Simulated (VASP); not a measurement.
BN: single point with PBEsol

Crystal: BN.

```
B N
1.0
     5.08790    0.00000    0.00000
    -2.54395    4.40625    0.00000
     0.00000    0.00000    8.41563
B N
16 16
Direct
  0.16727 0.35035 0.99550
  0.34652 0.15454 0.24199
  0.16947 0.31913 0.50882
  0.33421 0.18545 0.75696
  0.14613 0.85158 0.99719
  0.30906 0.65755 0.23937
  0.16722 0.81661 0.49746
  0.34254 0.68698 0.75960
  0.67279 0.32968 0.01306
  0.85766 0.16901 0.24120
  0.68020 0.33434 0.48865
  0.81789 0.15333 0.75385
  0.66236 0.82708 0.00689
  0.82607 0.67754 0.24881
  0.66991 0.82315 0.49905
  0.83575 0.66364 0.75698
  0.18265 0.31270 0.17168
  0.31525 0.13544 0.42501
  0.15663 0.34752 0.69616
  0.31246 0.17865 0.93825
  0.15229 0.83397 0.17617
  0.33744 0.65853 0.43734
  0.18782 0.85914 0.68773
  0.33909 0.68329 0.94047
  0.68245 0.34175 0.19107
  0.85330 0.17485 0.43815
  0.66866 0.33117 0.69188
  0.81997 0.15615 0.94215
  0.64112 0.81623 0.18951
  0.84237 0.67386 0.42986
  0.67448 0.82719 0.69793
  0.82834 0.65365 0.93837
```

```yaml
Program: VASP 6.6.1
Task: single point
Functional: PBEsol
Potentials_or_basis: VASP PAW PBE potentials, release 64 (B, N)
Cutoff: 520 eV
k_mesh: 6 × 6 × 2
Occupations: fermi-dirac, width 0.112 eV
Spin: no spin polarisation
```

```yaml
Pressure: 2.3 GPa
Largest_force: 5.505 eV/Å
Band_gap_on_the_k_mesh: 4.54 eV (least direct gap 5.57 eV)
```

Forces in eV/Å, atoms in the order of the input:
```
B   -0.272 -1.067 -0.193
B   -1.423  0.592  0.908
B   -0.261  1.150 -1.436
B    0.149 -0.445 -1.470
B    2.636 -1.048 -0.332
B    1.901 -0.672  1.543
B    0.125  1.624  0.545
B   -0.287 -0.941 -1.503
B   -1.264  0.139 -2.731
B   -1.305 -0.615  1.804
B   -1.282 -0.915  1.540
B    0.694  1.595  0.331
B   -0.501  0.121 -1.129
B    0.862 -1.039  0.024
B   -0.446  1.259  0.484
B    0.857 -0.040 -1.243
N   -3.666  2.497  3.260
N    2.100  3.218  2.297
N    2.070 -0.960 -1.031
N    3.243 -0.594 -0.517
N    1.145 -0.784  1.724
N   -0.280 -0.711 -0.398
N   -1.242 -2.214  0.468
N   -1.346 -0.326 -0.067
N    0.534 -1.333 -0.349
N   -1.021 -1.651 -0.818
N   -0.867  0.839 -1.310
N    0.289  1.050  0.069
N    1.402  2.330 -0.681
N   -0.465 -2.017  1.726
N   -1.075  0.134 -2.417
N   -1.004  0.823  0.899
```

Stress tensor (GPa, compression positive):
```
1.28 0.20 0.07
0.20 1.44 0.27
0.07 0.27 4.14
```

Levels at points of the mesh, in eV from the valence-band top:
| k point | band 62 | band 63 | band 64 | band 65 | band 66 | band 67 |
| --- | --- | --- | --- | --- | --- | --- |
| (0.00, 0.00, 0.00) | -0.45 | -0.24 | 0.00 | 5.57 | 5.65 | 5.83 |
| (0.50, 0.00, 0.00) | -1.65 | -1.45 | -1.14 | 5.49 | 5.78 | 6.41 |
| (0.00, 0.50, 0.00) | -1.77 | -1.28 | -1.07 | 5.55 | 5.64 | 6.64 |
| (0.50, 0.50, 0.00) | -1.69 | -1.23 | -1.07 | 5.42 | 5.78 | 6.48 |
| (0.00, 0.00, 0.50) | -0.57 | -0.49 | -0.17 | 5.60 | 5.81 | 5.91 |
| (0.50, 0.00, 0.50) | -1.83 | -1.70 | -1.46 | 6.22 | 6.39 | 6.48 |
| (0.00, 0.50, 0.50) | -1.71 | -1.57 | -1.40 | 6.18 | 6.40 | 6.58 |
| (0.50, 0.50, 0.50) | -1.72 | -1.62 | -1.40 | 6.23 | 6.44 | 6.46 |

Run time: 22 min on 1 thread of Intel(R) Xeon(R) Processor (Emerald Rapids), with other jobs on the host, peak memory 0.55 GiB.

Caveat: the atoms stand as in a frame of molecular dynamics; the structure was generated, so it needn't be the stable form of BN; the PAW data sets were made with another functional, which shifts forces and pressure a little. A k mesh can miss the band edges.
